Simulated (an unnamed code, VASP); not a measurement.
## Two plane-wave programs on La2Zr3O

INCAR

```
PREC = Accurate
ENCUT = 600
EDIFF = 1E-7
ISMEAR = 0
SIGMA = 0.1
LREAL = F
LASPH = T
NELM = 80
ALGO = Normal
ISIF = 3
LWAVE = F
LCHARG = F
GGA = PE
IBRION = 2
NSW = 90
EDIFFG = -0.04
```

The input KPOINTS:

```
Automatic mesh
0
Gamma
  6 6 4
```

The input POSCAR:

```
La2Zr3O
1.0
    4.9360891300      0.0000000000      0.0000000000
   -2.4680445600      4.2747785800      0.0000000000
    0.0000000000      0.0000000000      6.1651015900
La Zr O
2 3 1
Direct
    0.3333333300      0.6666666700      0.5000000000
    0.6666666700      0.3333333300      0.5000000000
    0.5000000000      0.0000000000      0.0000000000
    0.0000000000      0.5000000000      0.0000000000
    0.5000000000      0.5000000000      0.0000000000
    0.0000000000      0.0000000000      0.0000000000
```

Input for the unnamed code:

```yaml
crystal:
  lattice:
    - [4.93608913, 0.0, 0.0]
    - [-2.46804456, 4.27477858, 0.0]
    - [0.0, 0.0, 6.16510159]
  atoms:
    - { symbol: La, position: [0.33333333, 0.66666667, 0.5] }
    - { symbol: La, position: [0.66666667, 0.33333333, 0.5] }
    - { symbol: Zr, position: [0.5, 0.0, 0.0] }
    - { symbol: Zr, position: [0.0, 0.5, 0.0] }
    - { symbol: Zr, position: [0.5, 0.5, 0.0] }
    - { symbol: O, position: [0.0, 0.0, 0.0] }
basis:
  ecutwfc: 420
kpoints:
  mp_grid: { grid: [6, 6, 4] }
hamiltonian:
  xc: pbe
scf:
  occupations: { method: gaussian, width: 0.1 }
  lower_state_search: "off"
output:
  forces: true
  stress: true
  eigenvalues: true
relax:
  adjacent_minimum: "off"
  f_tol: 0.04
  max_steps: 70
  cell: { stress_tol: 0.4 }
```

Alike in both runs: task relaxation of cell and atoms; functional PBE; k mesh 6 × 6 × 4; occupations gaussian, width 0.1 eV; no spin polarisation.

|  | VASP | unnamed code |
| --- | --- | --- |
| version | VASP 6.6.1 | unnamed code |
| potentials or method | VASP PAW PBE potentials, release 64 (La, Zr_sv, O) | scalar-relativistic, plane waves, PAW |
| plane-wave cutoff (eV) | 600 | 420 |
| valence electrons in the cell | 64 | 64 |

|  | VASP | unnamed code | unnamed code less VASP |
| --- | --- | --- | --- |
| gap on the k mesh at the Fermi level, each at its own relaxed structure (eV) | none | none | - |
| relaxed volume (Å³/atom) | 26.73 | 26.75 | +0.027 |
| relaxed length of the cell vector where the two differ most in proportion (Å) | 5.452 | 5.454 | +0.0022 |

A gap of «none» marks a metal or a gap that the smearing closes.

Spin-orbit coupling is off throughout. Noted on VASP's run: the volume moved by over 15 %.

How long it took:

- unnamed code: 27 s of wall time on 1 thread of an AMD EPYC 9R45 (Zen 5), started by `dft run input.yaml --threads 1 --pin off --max-ram 2560MiB --backend cpu --events-out ev --progress --plain --runs-dir out`.

Each time is that of a single run on a host shared with other jobs, which can slow it. The unnamed code's time covers its whole relaxation, of 8 steps. The unnamed code was a development build.
